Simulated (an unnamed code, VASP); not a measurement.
## BaTiO3 in VASP and in the unnamed code

```
Ba Ti O
1.0
     2.81901    1.62755    2.30987
    -2.81901    1.62755    2.30987
     0.00000   -3.25511    2.30987
Ba Ti O
1 1 3
Direct
  0.99975 0.99975 0.99975
  0.51136 0.51136 0.51136
  0.48902 0.98195 0.48902
  0.48902 0.48902 0.98195
  0.98195 0.48902 0.48902
```

Alike in both runs: task single point; functional r2SCAN; k mesh 6 × 6 × 6; occupations gaussian, width 0.02 eV; no spin polarisation.

```csv
,VASP,unnamed code
version,VASP 6.6.1,unnamed code
potentials or method,"VASP PAW PBE potentials, release 64 (Ba_sv, Ti_sv, O)","scalar-relativistic, plane waves, PAW"
plane-wave cutoff (eV),520,500
valence electrons in the cell,40,40
```

The unnamed code gave:

* gap on the k mesh at the Fermi level (eV): 2.72
* least direct gap on the mesh (eV): 3.04
* pressure (GPa): 3.0
* traceless stress, the component that is largest in VASP (GPa): -0.01
* rms of the force components (eV/Å): 0.001

Q: Estimate VASP's values.

A: gap on the k mesh at the Fermi level (eV): 2.69; least direct gap on the mesh (eV): 3.06; pressure (GPa): 5.1; traceless stress, the component that is largest in VASP (GPa): -0.09; rms of the force components (eV/Å): 0.056.

VASP's potentials were made for PBE, not for r2SCAN. Atom by atom the forces differ by 0.056 eV/Å (rms over components).

Neither program's run includes spin-orbit coupling.

Cost of the runs:

- unnamed code: 22 s of wall time on 1 thread of a virtual AMD Turin (Zen 5), started by `dft run input.yaml --threads 1 --pin off --max-ram 2560MiB --backend cpu --events-out ev --progress --plain --runs-dir out`.

Each time is that of a single run on a host shared with other jobs, which can slow it. A run may also have computed things that aren't shown. The unnamed code was a development build. These times show the scale of the cost.
